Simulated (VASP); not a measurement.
# CuO2 in VASP: notebook

The runs below take CuO2 through single point, relaxation of cell and atoms, with PBE+D3(BJ).

Program: VASP 6.6.1. These are calculated values, not measurements. Logs are shortened: lines on timing, memory, paths and dates and some standing lists are left out, and cuts for length are marked.

**1. The cell of the first run**

The typed cell holds 3 atoms: a = 2.364 Å, b = 2.364 Å, c = 7.260 Å, α = 90.00°, β = 90.00°, γ = 90.00°.

**2. Single point, PBE+D3(BJ)**

The input, INCAR:

```
ALGO = Normal
EDIFF = 1E-6
ENCUT = 520
GGA = PE
ISIF = 2
ISMEAR = 0
IVDW = 12
LASPH = T
LCHARG = T
LELF = T
LREAL = F
LVHAR = T
LWAVE = F
NBANDS = 18
NELM = 100
PREC = Accurate
SIGMA = 0.15
```

The input, KPOINTS:

```
k-points
0
Gamma
  14 14 6
```

The input, POSCAR:

```
CuO2
1.0
    2.3635997678      0.0000000000      0.0000000000
    0.0000000000      2.3640131607      0.0000000000
    0.0000000000      0.0000000000      7.2599790221
Cu O
1 2
Direct
    0.0000000000      0.5000000000      0.0000000000
    0.0000000000      0.5000000000      0.4160466720
    0.0000000000      0.5000000000      0.5839533280
```

Potentials or basis: VASP PAW PBE potentials, release 64 (Cu, O).

The run is started by

```sh
cat potpaw_PBE.64/Cu/POTCAR potpaw_PBE.64/O/POTCAR > POTCAR
mpirun -np 1 vasp_std > vasp.out
```

OUTCAR:

```text
EDIFF = 1E-6
   ENCUT = 520
   GGA = PE
   ISIF = 2
   ISMEAR = 0
   IVDW = 12
   LASPH = T
   LREAL = F
   NELM = 100
   PREC = Accurate
 IVDW          = 12

 ion  position               nearest neighbor table
   1  0.000  0.500  0.000-
   2  0.000  0.500  0.416-   3 1.22
   3  0.000  0.500  0.584-   2 1.22

  LATTYP: Found a simple orthorhombic cell.
 ALAT       =     2.3635997678
 B/A-ratio  =     1.0001748997
 C/A-ratio  =     3.0715771431

  Lattice vectors:

 A1 = (   2.3635997678,   0.0000000000,   0.0000000000)
 A2 = (   0.0000000000,   2.3640131607,   0.0000000000)
 A3 = (   0.0000000000,   0.0000000000,   7.2599790221)

Analysis of symmetry for initial positions (statically):
=====================================================================
 Subroutine PRICEL returns:
 Original cell was already a primitive cell.

 Routine SETGRP: Setting up the symmetry group for a
 simple orthorhombic supercell.

 Subroutine GETGRP returns: Found  8 space group operations
 (whereof  8 operations were pure point group operations)
 out of a pool of  8 trial point group operations.

The static configuration has the point symmetry D_2h.

Analysis of symmetry for dynamics (positions and initial velocities):
=====================================================================
 Subroutine PRICEL returns:
 Original cell was already a primitive cell.

 Routine SETGRP: Setting up the symmetry group for a
 simple orthorhombic supercell.

 Subroutine GETGRP returns: Found  8 space group operations
 (whereof  8 operations were pure point group operations)
 out of a pool of  8 trial point group operations.

The dynamic configuration has the point symmetry D_2h.

 Subroutine INISYM returns: Found  8 space group operations
 (whereof  8 operations are pure point group operations),
 and found     1 'primitive' translations

----------------------------------------------------------------------------------------

                                     Primitive cell

  volume of cell :      40.5657

  direct lattice vectors                    reciprocal lattice vectors
     2.363599768  0.000000000  0.000000000     0.423083474  0.000000000  0.000000000
     0.000000000  2.364013161  0.000000000     0.000000000  0.423009489  0.000000000
     0.000000000  0.000000000  7.259979022     0.000000000  0.000000000  0.137741445

  length of vectors
     2.363599768  2.364013161  7.259979022     0.423083474  0.423009489  0.137741445

  position of ions in fractional coordinates (direct lattice)
     0.000000000  0.500000000  0.000000000
     0.000000000  0.500000000  0.416046672
     0.000000000  0.500000000  0.583953328

  ion indices of the primitive-cell ions
   primitive index   ion index
                 1           1
                 2           2
                 3           3

----------------------------------------------------------------------------------------

 KPOINTS: k-points

Automatic generation of k-mesh.
 Grid dimensions read from file:
 generate k-points for:   14   14    6

 Generating k-lattice:

  Cartesian coordinates                     Fractional coordinates (reciprocal lattice)
     0.030220248  0.000000000  0.000000000     0.071428571  0.000000000  0.000000000
     0.000000000  0.030214964  0.000000000     0.000000000  0.071428571  0.000000000
     0.000000000  0.000000000  0.022956907     0.000000000  0.000000000  0.166666667

  Length of vectors
     0.030220248  0.030214964  0.022956907

  Shift w.r.t. Gamma in fractional coordinates (k-lattice)
     0.000000000  0.000000000  0.000000000

 Subroutine IBZKPT returns following result:
 ===========================================

 Found    256 irreducible k-points:

 Following reciprocal coordinates:
            Coordinates               Weight
  0.000000  0.000000  0.000000      1.000000
  0.071429  0.000000  0.000000      2.000000
  0.142857  0.000000  0.000000      2.000000
  0.214286  0.000000  0.000000      2.000000
  0.285714  0.000000  0.000000      2.000000
  0.357143  0.000000  0.000000      2.000000
[... 16 lines left out ...]
  0.428571  0.142857  0.000000      4.000000
  0.500000  0.142857  0.000000      2.000000
 [... further k-points ...]
   k-points           NKPTS =    256   k-points in BZ     NKDIM =    256   number of bands    NBANDS=     18
   number of dos      NEDOS =    301   number of ions     NIONS =      3
   total plane-waves  NPLWV =  17496
   dimension x,y,z NGX =    18 NGY =   18 NGZ =   54
   dimension x,y,z NGXF=    36 NGYF=   36 NGZF=  108
   ions per type =               1   2
   NGX,Y,Z   is equivalent  to a cutoff of  12.66, 12.66, 12.37 a.u.
   NGXF,Y,Z  is equivalent  to a cutoff of  25.32, 25.32, 24.73 a.u.
 SYSTEM =  unknown system
   PREC   = accura    normal or accurate (medium, high low for compatibility)
   ISTART =      0    job   : 0-new  1-cont  2-samecut
   ICHARG =      2    charge: 1-file 2-atom 10-const
   ISPIN  =      1    spin polarized calculation?
[... 26 lines left out ...]
  volume/ion in A,a.u.               =      13.52        91.25
  Fermi-wavevector in a.u.,A,eV,Ry     =   1.354974  2.560530 24.979688  1.835955
  Thomas-Fermi vector in A             =   2.482101
   LORBIT       =      0    0 simple, 1 ext, 2 COOP (PROOUT), +10 PAW based schemes
   GGA     = PE    functional components
   LHFCALC =     F    Hartree Fock is set to
   AEXX    =    0.0000 exact exchange contribution
   IVDW    =    12    specifies the selected vdW correction
   LEPSILON=     F    determine dielectric tensor
   LRPA    =     F    only Hartree local field effects (RPA)
 non-spin polarized calculation
 Gauss-broadening in eV      SIGMA  =   0.15
  energy-cutoff  :      520.00
  volume of cell :       40.57
 maximum number of plane-waves:      1114
 NGX is ok and might be reduce to    18

 number of electron      23.0000015 magnetization

 Free energy of the ion-electron system (eV)
  ---------------------------------------------------
  ext. energy  EPLUGINS =         0.00000000
  ---------------------------------------------------
  free energy    TOTEN  =       -12.39398286 eV

  energy without entropy =      -12.37747318  energy(sigma->0) =      -12.38572802

 E-fermi :   1.7132     XC(G=0):  -9.6896

 val. band max:        1.6979364126   @ k =   0.2143   0.0714   0.1667
 cond. band min:       1.7142799645   @ k =   0.0714   0.2143   0.3333
 fundamental gap:      0.0163435519
 Fermi energy:         1.7131681214

 k-point     1 :       0.0000    0.0000    0.0000
  band No.  band energies     occupation
      1     -25.7612      2.00000
      2     -13.5483      2.00000
      3      -6.7888      2.00000
      4      -3.4995      2.00000
      5      -3.2847      2.00000
      6      -3.2826      2.00000
[... 10 lines left out ...]
     17      13.7134      0.00000
     18      17.1970      0.00000

 k-point     2 :       0.0714    0.0000    0.0000
  band No.  band energies     occupation
      1     -25.7243      2.00000
      2     -13.4972      2.00000
      3      -6.7622      2.00000
      4      -3.5147      2.00000
      5      -3.3531      2.00000
      6      -3.2636      2.00000
[... 10 lines left out ...]
     17      13.8732      0.00000
     18      17.3032      0.00000

 k-point     3 :       0.1429    0.0000    0.0000
  band No.  band energies     occupation
      1     -25.6190      2.00000
      2     -13.3501      2.00000
      3      -6.6981      2.00000
      4      -4.1012      2.00000
      5      -3.2038      2.00000
      6      -2.9544      2.00000
[... 10 lines left out ...]
     17      14.3508      0.00000
     18      17.5763      0.00000

 k-point     4 :       0.2143    0.0000    0.0000
  band No.  band energies     occupation
      1     -25.4620      2.00000
      2     -13.1267      2.00000
      3      -6.6530      2.00000
      4      -4.8396      2.00000
      5      -3.1163      2.00000
      6      -2.3669      2.00000
[... 375 lines left out ...]
      4      -5.5778      2.00000
      5      -3.6328      2.00000
      6      -0.9956      2.00000
[... 10 lines left out ...]
     17      14.2634      0.00000
     18      15.8494      0.00000

 k-point    23 :       0.4286    0.1429    0.0000
  band No.  band energies     occupation
      1     -24.8617      2.00000
      2     -12.2421      2.00000
      3      -7.3144      2.00000
      4      -5.6094      2.00000
      5      -3.5488      2.00000
      6      -0.8091      2.00000
[... 10 lines left out ...]
     17      14.2129      0.00000
     18      14.7427      0.00000

 k-point    24 :       0.5000    0.1429    0.0000
  band No.  band energies     occupation
      1     -24.8180      2.00000
      2     -12.1734      2.00000
      3      -7.4504      2.00000
      4      -5.6044      2.00000
      5      -3.5184      2.00000
      6      -0.7367      2.00000
[... 10 lines left out ...]
     17      13.3957      0.00000
     18      14.9549      0.00000

 [... further k-points ...]

------------------------ aborting loop because EDIFF is reached ----------------------------------------

 Edisp (eV)   -0.45513

 E8    (eV) :    -0.1571

  FORCE on cell =-STRESS in cart. coord.  units (eV):
  Direction    XX          YY          ZZ          XY          YZ          ZX
  --------------------------------------------------------------------------------------
  -------------------------------------------------------------------------------------
  Total       0.01603     0.00840     1.31200    -0.00000     0.00000     0.00000
  in kB       0.63304     0.33162    51.81861    -0.00000     0.00000     0.00000
  external pressure =       17.59 kB  Pullay stress =        0.00 kB

 VOLUME and BASIS-vectors are now :
 -----------------------------------------------------------------------------
  energy-cutoff  :      520.00
  volume of cell :       40.57
      direct lattice vectors                 reciprocal lattice vectors
     2.363599768  0.000000000  0.000000000     0.423083474  0.000000000  0.000000000
     0.000000000  2.364013161  0.000000000     0.000000000  0.423009489  0.000000000
     0.000000000  0.000000000  7.259979022     0.000000000  0.000000000  0.137741445

 POSITION                                       TOTAL-FORCE (eV/Angst)
 -----------------------------------------------------------------------------------
      0.00000      1.18201      0.00000         0.000000      0.000000      0.000000
      0.00000      1.18201      3.02049        -0.000000      0.000000     -1.190947
      0.00000      1.18201      4.23949         0.000000     -0.000000      1.190947
 -----------------------------------------------------------------------------------
    total drift:                               -0.000000      0.000000      0.000000

  FREE ENERGIE OF THE ION-ELECTRON SYSTEM (eV)
  ---------------------------------------------------
  free  energy   TOTEN  =       -12.8491128813 eV

  energy  without entropy=      -12.8326032040  energy(sigma->0) =      -12.84085804
```

It took 2.1 min on 1 thread of Intel Xeon 6975P-C (Granite Rapids), shared host; peak memory 0.29 GiB.

Results:

```
Free energy                : -12.8491 eV
Pressure                   : 1.8 GPa
Largest force              : 1.191 eV/Å
Band gap on the k mesh     : zero (an odd number of electrons rules out a gap without spin polarisation)
Dispersion energy per atom : -0.152 eV
```

Forces in eV/Å, atoms in the order of the input:
```
Cu   0.000  0.000  0.000
O    0.000  0.000 -1.191
O    0.000  0.000  1.191
```

Stress tensor (GPa, compression positive):
```
0.06 0.00 0.00
0.00 0.03 0.00
0.00 0.00 5.18
```

Caveat: the standard files for N, O and F lose accuracy on very short bonds; the stress differs along the axes, from 0 to 5 GPa; an odd number of electrons without spin polarisation forces a metal; a magnetic or distorted state may lie lower; semilocal functionals often make such compounds metallic where correlation or magnetic order opens a gap, which also shifts bond lengths. With open d or f shells a metallic result of PBE can be an artefact of self-interaction; +U or a hybrid may open a gap.

**3. Single point, PBE+D3(BJ)**

The input, INCAR:

```
SYSTEM = CuO2
ALGO = Normal
EDIFF = 1E-7
ENCUT = 520
GGA = PE
ISIF = 2
ISMEAR = 0
IVDW = 12
LASPH = .True.
LCHARG = .True.
LELF = .True.
LREAL = .False.
LVHAR = .True.
LWAVE = .False.
NBANDS = 18
NELM = 60
PREC = Accurate
SIGMA = 0.1
```

The input, KPOINTS:

```
k-points
0
Gamma
  18 18 6
  0 0 0
```

POSCAR is that of step 2.

Potentials or basis: VASP PAW PBE potentials, release 64 (Cu, O).

The run is started by

```sh
cat potpaw_PBE.64/Cu/POTCAR potpaw_PBE.64/O/POTCAR > POTCAR
mpirun -np 1 vasp_std > vasp.out
```

Wall time 3.2 min (1 thread of Intel Xeon 6975P-C (Granite Rapids), shared host); peak memory 0.37 GiB.

The run converged. Its results:

```
Free energy                : -12.8400 eV
Pressure                   : 1.8 GPa
Largest force              : 1.186 eV/Å
Band gap on the k mesh     : zero (an odd number of electrons rules out a gap without spin polarisation)
Dispersion energy per atom : -0.152 eV
```

Forces in eV/Å, atoms in the order of the input:
```
Cu   0.000  0.000  0.000
O    0.000  0.000 -1.186
O    0.000  0.000  1.186
```

Stress tensor (GPa, compression positive):
```
0.05 0.00 0.00
0.00 0.02 0.00
0.00 0.00 5.22
```

Levels at points of the mesh, in eV from the Fermi level:
| k point | band 7 | band 8 | band 9 | band 10 | band 11 | band 12 | band 13 | band 14 | band 15 | band 16 |
| --- | --- | --- | --- | --- | --- | --- | --- | --- | --- | --- |
| (0.00, 0.00, 0.00) | -3.11 | -1.49 | -0.75 | -0.75 | -0.53 | 1.43 | 1.43 | 1.68 | 9.88 | 10.22 |
| (0.50, 0.00, 0.00) | -2.51 | -1.96 | -1.33 | -0.96 | -0.63 | 1.43 | 1.76 | 4.54 | 7.16 | 10.76 |
| (0.00, 0.50, 0.00) | -2.51 | -1.96 | -1.33 | -0.96 | -0.63 | 1.43 | 1.77 | 4.54 | 7.16 | 10.76 |
| (0.50, 0.50, 0.00) | -1.87 | -1.87 | -1.17 | -1.17 | -0.76 | 0.05 | 7.45 | 7.45 | 10.01 | 10.85 |
| (0.00, 0.00, 0.50) | -3.11 | -1.64 | -0.75 | -0.75 | -0.53 | 1.43 | 1.43 | 2.37 | 7.83 | 10.84 |
| (0.50, 0.00, 0.50) | -2.31 | -2.21 | -1.33 | -1.01 | -0.63 | 1.53 | 1.76 | 4.34 | 8.38 | 9.95 |
| (0.00, 0.50, 0.50) | -2.31 | -2.21 | -1.33 | -1.01 | -0.63 | 1.53 | 1.76 | 4.34 | 8.38 | 9.95 |
| (0.50, 0.50, 0.50) | -1.84 | -1.83 | -1.21 | -1.21 | -0.78 | 0.05 | 7.49 | 7.49 | 9.94 | 10.99 |

Caveat: the standard files for N, O and F lose accuracy on very short bonds; the stress differs along the axes, from 0 to 5 GPa; an odd number of electrons without spin polarisation forces a metal; a magnetic or distorted state may lie lower; semilocal functionals often make such compounds metallic where correlation or magnetic order opens a gap, which also shifts bond lengths.

**4. Relaxation of cell and atoms, PBE+D3(BJ)**

The input, INCAR:

```
SYSTEM = CuO2
  ALGO = Normal
  EDIFF = 1E-6
  EDIFFG = -0.005
  ENCUT = 600
  GGA = PE
  IBRION = 2
  ISIF = 3
  ISMEAR = 0
  IVDW = 12
  LASPH = .TRUE.
  LCHARG = .FALSE.
  LREAL = .FALSE.
  LWAVE = .FALSE.
  NELM = 100
  NSW = 100
  PREC = Accurate
  SIGMA = 0.1
```

The input, KPOINTS:

```
k-points
0
G
  18 18 6
  0 0 0
```

The input, POSCAR:

```
CuO2
1.0
    2.3528015484      0.0000000000      0.0000000000
    0.0000000000      2.3730773455      0.0000000000
    0.0000000000      0.0000000000      7.2677957048
Cu O
1 2
Direct
    0.0000000000      0.5000000000      0.0000000000
    0.0000000000      0.5000000000      0.4161492072
    0.0000000000      0.5000000000      0.5838507928
```

The run is started by

```sh
cat potpaw_PBE.64/Cu/POTCAR potpaw_PBE.64/O/POTCAR > POTCAR
mpirun -np 1 vasp_std > vasp.out
```

It took 55 min on 1 thread of Intel Xeon 6975P-C (Granite Rapids), shared host; peak memory 0.49 GiB.

It converged, with:

```yaml
Free_energy: -12.8583 eV
Relaxed_volume: 13.14 Å³/atom
Relaxed_cell: a = 2.368 Å, b = 2.368 Å, c = 7.032 Å, α = 90.00°, β = 90.00°, γ = 90.00°
Space_group_after_relaxing_to_0.1_Å: P4/mmm (No. 123)
Energy_gained_by_relaxing: 4.5 meV/atom
Ionic_steps: 75
Pressure_after_relaxing: 0.0 GPa
Band_gap_on_the_k_mesh: zero (an odd number of electrons rules out a gap without spin polarisation)
Dispersion_energy_per_atom: -0.157 eV
```

Stress tensor (GPa, compression positive):
```
 0.03  0.00  0.00
 0.00  0.03  0.00
 0.00  0.00 -0.05
```

Step by step:
```tsv
step	energy change (eV)	largest force (eV/Å)	pressure (GPa)	volume (Å³)
1	0.0000	1.1733	1.66	40.58
3	-0.0088	0.1376	-0.37	40.67
5	-0.0090	0.0205	-0.19	40.66
7	-0.0100	0.0409	0.11	40.59
9	-0.0105	0.0571	-0.19	40.40
11	-0.0111	0.1586	-0.47	40.35
13	-0.0112	0.1774	-0.45	40.32
15	-0.0118	0.1626	-0.16	40.17
17	-0.0134	0.0731	-0.05	39.55
19	-0.0135	0.0211	-0.11	39.57
21	-0.0135	0.0016	0.02	39.57
23	-0.0135	0.0004	-0.13	39.57
25	-0.0135	0.0126	-0.11	39.58
27	-0.0135	0.0000	-0.13	39.57
29	-0.0135	0.0122	-0.15	39.56
31	-0.0135	0.0436	-0.12	39.52
33	-0.0135	0.0323	-0.18	39.52
35	-0.0136	0.0290	-0.10	39.49
37	-0.0136	0.0211	-0.05	39.44
39	-0.0136	0.0001	0.01	39.41
41	-0.0136	0.0301	0.05	39.42
43	-0.0136	0.0132	0.36	39.41
45	-0.0136	0.0154	0.07	39.41
47	-0.0136	0.0110	-0.02	39.43
49	-0.0136	0.0084	-0.03	39.44
51	-0.0136	0.0155	-0.08	39.43
53	-0.0136	0.0277	-0.16	39.43
55	-0.0136	0.0276	-0.13	39.43
57	-0.0136	0.0286	-0.09	39.43
59	-0.0136	0.0286	-0.09	39.43
61	-0.0136	0.0263	-0.08	39.43
63	-0.0136	0.0191	-0.03	39.42
65	-0.0136	0.0102	0.21	39.42
67	-0.0136	0.0021	-0.03	39.42
69	-0.0136	0.0025	-0.08	39.42
71	-0.0136	0.0016	-0.01	39.42
73	-0.0136	0.0013	0.07	39.42
75	-0.0136	0.0018	0.01	39.42
```

Final structure:
```
Cu O
1.0
     2.36779    0.00000    0.00000
     0.00000    2.36762    0.00000
     0.00000    0.00000    7.03231
Cu O
1 2
Direct
  0.00000 0.50000 0.00000
  0.00000 0.50000 0.41211
  0.00000 0.50000 0.58789
```

Levels at points of the mesh, in eV from the Fermi level:
```
           k point  band 7  band 8  band 9  band 10  band 11  band 12  band 13  band 14  band 15
(0.00, 0.00, 0.00)   -3.09   -1.40   -0.75    -0.75    -0.54     1.40     1.40     1.81     9.75
(0.50, 0.00, 0.00)   -2.56   -1.90   -1.33    -0.92    -0.63     1.43     1.74     4.59     7.00
(0.00, 0.50, 0.00)   -2.56   -1.90   -1.33    -0.92    -0.63     1.44     1.74     4.59     7.00
(0.50, 0.50, 0.00)   -1.88   -1.88   -1.17    -1.17    -0.74     0.04     7.41     7.41     9.48
(0.00, 0.00, 0.50)   -3.09   -1.60   -0.74    -0.74    -0.54     1.40     1.40     2.69     7.88
(0.50, 0.00, 0.50)   -2.29   -2.24   -1.33    -1.00    -0.63     1.56     1.73     4.30     9.64
(0.00, 0.50, 0.50)   -2.29   -2.24   -1.33    -1.00    -0.63     1.56     1.73     4.31     8.64
(0.50, 0.50, 0.50)   -1.82   -1.82   -1.23    -1.23    -0.77     0.04     7.47     7.47     9.44
```

Caveat: the standard files for N, O and F lose accuracy on very short bonds; an odd number of electrons without spin polarisation forces a metal; a magnetic or distorted state may lie lower; semilocal functionals often make such compounds metallic where correlation or magnetic order opens a gap, which also shifts bond lengths. With open d or f shells a metallic result of PBE can be an artefact of self-interaction; +U or a hybrid may open a gap.

**5. The runs side by side**

| task | cell | k mesh | cutoff (eV) | smearing | gap on the mesh (eV) | pressure (GPa) | largest force (eV/Å) |
| --- | --- | --- | --- | --- | --- | --- | --- |
| single point | a = 2.364, b = 2.364, c = 7.260 Å, 3 atoms, atomic positions A | 14 × 14 × 6 | 520 | gaussian 0.15 eV | none | 1.8 | 1.19 |
| single point | a = 2.364, b = 2.364, c = 7.260 Å, 3 atoms, atomic positions A | 18 × 18 × 6 | 520 | gaussian 0.1 eV | none | 1.8 | 1.19 |
| relaxation of cell and atoms | relaxed from a = 2.353, b = 2.373, c = 7.268 Å, 3 atoms, atomic positions B | 18 × 18 × 6 | 600 | gaussian 0.1 eV | none | 0.0 | - |

Alike in all rows: level PBE+D3(BJ); potentials or basis VASP PAW PBE potentials, release 64 (Cu, O); no spin polarisation.

Caveats: the standard files for N, O and F lose accuracy on very short bonds; an odd number of electrons without spin polarisation forces a metal; a magnetic or distorted state may lie lower; semilocal functionals often make such compounds metallic where correlation or magnetic order opens a gap, which also shifts bond lengths; the stress differs along the axes, from 0 to 5 GPa (at least some runs).

Absolute energies hang on the potentials; compare differences alone.
